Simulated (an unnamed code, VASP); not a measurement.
## In: VASP beside the unnamed code

```
In
1.0
     5.93588    0.00000    0.00000
     0.00000    5.93588    0.00000
     0.00000    0.00000    5.93588
In
8
Cartesian
  0.0000 0.0000 0.0000
  2.9679 2.9679 2.9679
  1.4840 0.0000 2.9679
  4.4519 0.0000 2.9679
  2.9679 1.4840 0.0000
  2.9679 4.4519 0.0000
  0.0000 2.9679 1.4840
  0.0000 2.9679 4.4519
```

Alike in both runs: task relaxation of cell and atoms; functional LDA; k mesh 5 × 5 × 5; occupations fermi-dirac, width 0.1 eV; no spin polarisation.

```csv
,VASP,unnamed code
version,VASP 6.6.1,unnamed code
potentials or method,"VASP PAW LDA potentials, release 64 (In_d), cutoff 600 eV","plane waves (420 eV) with PAW, scalar-relativistic"
valence electrons in the cell,104,104
```

The unnamed code gave:

* relaxed volume (Å³/atom): 25.29
* relaxed cell length with the largest relative difference (Å): 5.871

Problem. What did VASP give for the same quantities?

Solution. Relaxed volume (Å³/atom): 25.35; relaxed cell length with the largest relative difference (Å): 5.875.

LDA's correlation is that of Perdew and Zunger in VASP and of Perdew and Wang (1992) in the unnamed code.
